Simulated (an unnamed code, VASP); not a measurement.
**CuHO in VASP and in the unnamed code**

```
Cu H O
1.0
     5.54971   -0.02514   -0.01585
    -0.04996    5.76768   -0.09758
    -0.37364   -0.28945    7.84178
Cu H O
8 8 8
Cartesian
  2.7995 4.1548 2.8695
  1.3959 -0.0679 1.1011
  1.3275 2.8774 0.8215
  0.0020 4.2105 2.8942
  4.0060 -0.1818 4.9814
  2.3227 4.1028 6.7464
  1.1742 2.6495 4.7208
  5.0660 4.0619 6.7695
  3.7562 0.0459 1.4647
  2.8225 1.7471 3.2342
  5.1792 1.9260 2.2001
  3.6704 2.7434 0.3928
  0.8375 -0.0398 4.6886
  2.3760 0.7377 6.4664
  4.8642 0.5666 7.5535
  4.3702 2.5323 5.0828
  5.2628 0.0314 0.2386
  2.9871 0.0700 2.0867
  2.5138 2.4274 7.6330
  5.2033 2.7499 1.6738
  0.0738 -0.0157 4.0594
  2.3402 -0.0408 5.8605
  2.8254 2.5256 3.8410
  5.1454 2.5244 5.6959
```

Alike in both runs: functional PBE; k mesh 4 × 4 × 4; occupations gaussian, width 0.02 eV; no spin polarisation.

The unnamed code relaxed the structure, and its values are those at the end. VASP's run is a single point on that final structure, the one shown.

|  | VASP | unnamed code |
| --- | --- | --- |
| version | VASP 6.6.1 | unnamed code |
| potentials or method | VASP PAW PBE potentials, release 64 (Cu, H, O) | scalar-relativistic, plane waves, PAW |
| plane-wave cutoff (eV) | 520 | 420 |
| valence electrons in the cell | 144 | 208 |

The unnamed code gave:

| Item | Value |
| --- | --- |
| gap on the k mesh at the Fermi level (eV) | 1.10 |
| least direct gap on the mesh (eV) | 1.15 |
| pressure (GPa) | 0.0 |
| rms of the force components (eV/Å) | 0.005 |

**Question.** Estimate VASP's values.

**Answer.** gap on the k mesh at the Fermi level (eV): 1.10; least direct gap on the mesh (eV): 1.16; pressure (GPa): 0.5; rms of the force components (eV/Å): 0.042.

VASP's potentials hold 144 valence electrons a cell and the unnamed code's 208, so a difference there can come from the potentials and not from the codes.

Cost of the runs:

|  | VASP | unnamed code |
| --- | --- | --- |
| wall time | not given | 7.0 min |
| run on | 1 MPI rank | 4 threads |
| processor | Intel Xeon Platinum 8481C (Sapphire Rapids) | Arm Neoverse N1 |
| GPUs | 1 NVIDIA H100 GPU | none |
| launch command | `mpirun -np 1 vasp_std > vasp.out` | `dft run input.yaml --threads 4 --pin off --max-ram 8192MiB --backend cpu --events-out ev --progress --plain --runs-dir out` |

Each run was timed once on a host shared with other jobs, which can slow it. The unnamed code's time covers its whole relaxation, of 5 steps. The unnamed code was a development build.
